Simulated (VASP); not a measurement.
RbB2Ru:

```
Rb B Ru
1.0
     3.77553    0.00000    0.00000
     0.00000    3.77553    0.00000
     0.00000    0.00000    5.08164
Rb B Ru
1 2 1
Direct
  0.50000 0.50000 0.50000
  0.00000 0.00000 0.50000
  0.50000 0.50000 0.00000
  0.00000 0.00000 0.00000
```

The cell was generated, and may not be a known phase.

```yaml
Program: VASP 6.6.1
Task: relaxation of cell and atoms
Functional: PBE
Potentials_or_basis: VASP PAW PBE potentials, release 64 (Rb_sv, B, Ru_pv)
Cutoff: 500 eV
k_mesh: 4 × 4 × 4
Occupations: gaussian, width 0.1 eV
Spin: no spin polarisation
```

At the start: pressure -10.8 GPa; volume 18.11 Å³/atom.

Task: Where does the relaxation end?

Result: Over 9 steps the energy falls by 150.7 meV/atom and the volume is 14.51 Å³/atom (-19.9 %); space group P4/mmm (No. 123, to 0.1 Å) before and after.

The path:
```tsv
step	energy change (eV)	largest force (eV/Å)	pressure (GPa)	volume (Å³)
1	0.0000	0.0000	-10.77	72.44
2	-0.5356	0.0000	-1.84	60.41
3	-0.5431	0.0000	-0.29	59.19
4	-0.5431	0.0000	0.05	58.95
5	-0.5844	0.0000	0.38	58.16
6	-0.5996	0.0000	1.32	57.13
7	-0.6001	0.0000	1.15	57.28
8	-0.6025	0.0000	-0.48	58.33
9	-0.6030	0.0000	-0.03	58.03
```

Final structure:
```
CELL_PARAMETERS angstrom
3.43372 0.00000 0.00000
0.00000 3.43372 0.00000
0.00000 0.00000 4.92166
ATOMIC_POSITIONS crystal
Rb 0.50000 0.50000 0.50000
B 0.00000 0.00000 0.50000
B 0.50000 0.50000 0.00000
Ru 0.00000 0.00000 0.00000
```

Caveat: the k points lie up to 0.46 Å⁻¹ apart in the final cell, too coarse for converged energies and pressures of a metal; the volume moved by over 15 % at a fixed basis, so the end points are rough; an odd number of electrons without spin polarisation forces a metal; a magnetic or distorted state may lie lower.

Run time: the PBE cell relaxation behind this (4 atoms in its input) took 2.4 min of wall time on one MPI rank of Intel Xeon (Emerald Rapids). The command was `mpirun -np 1 vasp_std > vasp.out`. The host was shared, so the time is rough.
